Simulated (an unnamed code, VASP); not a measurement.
GeSe: VASP beside the unnamed code

```
CELL_PARAMETERS angstrom
3.83000 0.00000 0.00000
0.00000 4.38000 0.00000
0.00000 0.00000 34.96882
ATOMIC_POSITIONS crystal
Ge 0.75000 0.89400 0.22878
Ge 0.25000 0.39400 0.30838
Ge 0.75000 0.60600 0.38306
Ge 0.25000 0.10600 0.46266
Ge 0.75000 0.89400 0.53734
Ge 0.25000 0.39400 0.61694
Ge 0.75000 0.60600 0.69162
Ge 0.25000 0.10600 0.77122
Se 0.25000 0.50300 0.23711
Se 0.75000 0.00300 0.30005
Se 0.25000 0.99700 0.39139
Se 0.75000 0.49700 0.45433
Se 0.25000 0.50300 0.54567
Se 0.75000 0.00300 0.60861
Se 0.25000 0.99700 0.69995
Se 0.75000 0.49700 0.76289
```

Alike in both runs: task single point; functional PBE; k mesh 10 × 10 × 1; occupations gaussian, width 0.01 eV; no spin polarisation.

|  | VASP | unnamed code |
| --- | --- | --- |
| version | VASP 6.6.1 | unnamed code |
| potentials or method | VASP PAW PBE potentials, release 64 (Ge_d, Se) | scalar-relativistic, plane waves, PAW |
| plane-wave cutoff (eV) | 520 | 420 |
| valence electrons in the cell | 160 | 240 |

```tsv
	VASP	unnamed code	unnamed code less VASP
gap on the k mesh at the Fermi level (eV)	0.88	0.89	+0.007
least direct gap on the mesh (eV)	0.89	0.90	+0.010
rms of the force components (eV/Å)	0.135	0.127	-0.0076
```

The functional is the same, so the differences come from potentials, cutoffs and numerics. VASP's potentials hold 160 valence electrons a cell and the unnamed code's 240, so a difference there can come from the potentials and not from the codes. The unnamed code's warnings: xc potential rough in thin density.

Time and hardware:

|  | VASP | unnamed code |
| --- | --- | --- |
| wall time | not given | 105 s |
| run on | 1 MPI rank | 4 threads |
| processor | AMD EPYC 7R13 (Zen 3) | AMD EPYC 7R43 (Zen 3) |
| GPUs | 1 NVIDIA H100 GPU | none |
| launch command | `mpirun -np 1 vasp_std > vasp.out` | `dft run input.yaml --threads 4 --pin off --max-ram 11264MiB --backend cpu --events-out ev --progress --plain --runs-dir out` |

Each time is that of a single run on a host shared with other jobs, which can slow it. A run may also have computed things that aren't shown. The unnamed code was a development build.
